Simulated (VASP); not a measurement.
# WC (Amm2) in VASP: a series of runs, part 2 of 2

VASP 6.6.1.

**3. Single point, PBE (strain +0.0050 x Voigt [1, -1, 0, 0, 0, 0])**

INCAR reads:

```
SYSTEM = WC
ALGO = Normal
EDIFF = 1E-6
ENCUT = 1300
GGA = PE
GGA_COMPAT = .FALSE.
ISIF = 2
ISMEAR = 0
LASPH = .TRUE.
LCHARG = .FALSE.
LREAL = .FALSE.
LWAVE = .FALSE.
NBANDS = 16
NELM = 120
PREC = Accurate
SIGMA = 0.15
```

KPOINTS reads:

```
k-points
0
G
  18 18 16
  0 0 0
```

POSCAR reads:

```
WC
1.0
    2.9150039432      0.0000000000      0.0000000000
   -1.4575019716      2.4993483877      0.0000000000
    0.0000000000      0.0000000000      2.8290000000
W C
1 1
Direct
    0.0000000000      0.0000000000      0.0000000000
    0.6666666667      0.3333333333      0.5000000000
```

Potentials or basis: VASP PAW PBE potentials, release 64 (W_sv, C_h).

On the command line:

```bash
$ cat potpaw_PBE.64/W_sv/POTCAR potpaw_PBE.64/C_h/POTCAR > POTCAR
$ mpirun -np 1 vasp_std > vasp.out
```

OUTCAR:

```text
SYSTEM = WC
   EDIFF = 1E-6
   ENCUT = 1300
   GGA = PE
   ISIF = 2
   ISMEAR = 0
   LASPH = .TRUE.
   LREAL = .FALSE.
   NELM = 120
   PREC = Accurate

 ion  position               nearest neighbor table
   1  0.000  0.000  0.000-   2 2.19   2 2.19   2 2.20   2 2.20   2 2.20   2 2.20
   2  0.667  0.333  0.500-   1 2.19   1 2.19   1 2.20   1 2.20   1 2.20   1 2.20

  Warning from LATTYP: Monoclinic adjustment (A1->A3, A2->A1, A3->A2)!
  LATTYP: Found a base centered orthorhombic cell.
 ALAT       =     2.9150039432
 B/A-ratio  =     1.7148164712
 C/A-ratio  =     0.9704961143

  Lattice vectors:

[... 627 lines left out ...]
      4     -26.3992      2.00000
      5      -1.4889      2.00000
      6       5.9201      2.00000
[... 8 lines left out ...]
     15      25.6348      0.00000
     16      29.8082      0.00000

 [... further k-points ...]
[... 5 lines left out ...]
  --------------------------------------------------------------------------------------
  -------------------------------------------------------------------------------------
  Total        0.8651665      1.5373882      1.3054288      0.0000000      0.0000000      0.0000000
  in kB       67.2529546    119.5075237    101.4763577      0.0000000      0.0000000      0.0000000
  external PRESSURE =      96.0789453 kB  Pullay stress =       0.0000000 kB

 VOLUME and BASIS-vectors are now :
 -----------------------------------------------------------------------------
  energy-cutoff  :     1300.00
  volume of cell :       20.61
      direct lattice vectors                 reciprocal lattice vectors
     2.915003943  0.000000000  0.000000000     0.343052709  0.200052143  0.000000000
    -1.457501972  2.499348388  0.000000000     0.000000000  0.400104285  0.000000000
     0.000000000  0.000000000  2.829000000     0.000000000  0.000000000  0.353481796

 POSITION                                       TOTAL-FORCE (eV/Angst)
 -----------------------------------------------------------------------------------
      0.00000      0.00000      0.00000        -0.000000      0.062651      0.000000
      1.45750      0.83312      1.41450         0.000000     -0.062651      0.000000
 -----------------------------------------------------------------------------------
    total drift:                               -0.000000     -0.000000     -0.000000

  FREE ENERGIE OF THE ION-ELECTRON SYSTEM (eV)
  ---------------------------------------------------
  free  energy   TOTEN  =       -22.4411879870 eV

  energy  without entropy=      -22.4377123348  energy(sigma->0) =      -22.43945016
```

OSZICAR:

```text
N       E                     dE             d eps       ncg     rms          rms(c)
DAV:   1     0.172485166307E+03    0.17249E+03   -0.16141E+04 26208   0.243E+03
DAV:   2    -0.189081883190E+02   -0.19139E+03   -0.18445E+03 31392   0.508E+02
DAV:   3    -0.254475058573E+02   -0.65393E+01   -0.64725E+01 29480   0.769E+01
DAV:   4    -0.255007096012E+02   -0.53204E-01   -0.53193E-01 33640   0.767E+00
DAV:   5    -0.255010404457E+02   -0.33084E-03   -0.33084E-03 29752   0.624E-01    0.329E+01
DAV:   6    -0.225173138682E+02    0.29837E+01   -0.56622E+00 37672   0.258E+01    0.874E+00
DAV:   7    -0.224679032010E+02    0.49411E-01   -0.43427E-01 27048   0.539E+00    0.625E+00
DAV:   8    -0.224424202652E+02    0.25483E-01   -0.66825E-02 30384   0.242E+00    0.107E+00
DAV:   9    -0.224412203649E+02    0.11999E-02   -0.29787E-03 28848   0.482E-01    0.110E-01
DAV:  10    -0.224411885088E+02    0.31856E-04   -0.35490E-04 32192   0.218E-01    0.383E-02
DAV:  11    -0.224411891967E+02   -0.68786E-06   -0.12101E-05 30456   0.359E-02    0.987E-03
DAV:  12    -0.224411880592E+02    0.11375E-05   -0.29892E-06 29216   0.167E-02    0.915E-04
DAV:  13    -0.224411879870E+02    0.72204E-07   -0.17313E-07 14192   0.406E-03
   1 F= -.22441188E+02 E0= -.22439450E+02  d E =-.347565E-02
```

stdout:

```text
POSCAR found type information on POSCAR W C
 POSCAR found :  2 types and       2 ions
 scaLAPACK will be used
 LDA part: xc-table for (Slater+PW92), standard interpolation
 POSCAR, INCAR and KPOINTS ok, starting setup
 FFT: planning ... GRIDC
 FFT: planning ... GRID_SOFT
 FFT: planning ... GRID
 WAVECAR not read
 entering main loop
```

Run time: 5 min. Hardware: 1 thread of Intel Xeon 6975P-C (Granite Rapids), shared host; peak memory 1.1 GiB.

Results:

```
Free energy            : -22.4412 eV
Pressure               : 9.6 GPa
Largest force          : 0.063 eV/Å
Band gap on the k mesh : zero (bands 9 and 10 overlap by 1.23 eV)
```

Forces in eV/Å, atoms in the order of the input:
```
W    0.000  0.063  0.000
C    0.000 -0.063  0.000
```

Levels at points of the mesh, in eV from the Fermi level:
```tsv
k point	band 6	band 7	band 8	band 9	band 10	band 11	band 12	band 13
(0.00, 0.00, 0.00)	-4.35	-3.45	-3.28	0.09	3.25	3.29	5.61	5.71
(0.50, 0.00, 0.00)	-7.08	-3.64	-3.62	-0.45	2.39	4.54	4.94	6.91
(0.00, 0.50, 0.00)	-7.05	-3.64	-3.58	-0.54	2.31	4.58	4.93	6.88
(0.00, 0.00, 0.50)	-8.70	-2.06	-2.02	-0.69	-0.50	3.70	4.48	4.60
(0.50, 0.00, 0.50)	-6.50	-4.32	-4.20	0.26	4.45	5.35	6.71	9.24
(0.00, 0.50, 0.50)	-6.51	-4.44	-4.20	0.37	4.50	5.39	6.66	9.27
```

Caveat: the cell differs from its parent crystal (strain +0.0050 x Voigt [1, -1, 0, 0, 0, 0]); the stress differs along the axes, from 7 to 12 GPa; spin-orbit coupling is left out, which moves the levels of the heavy elements.
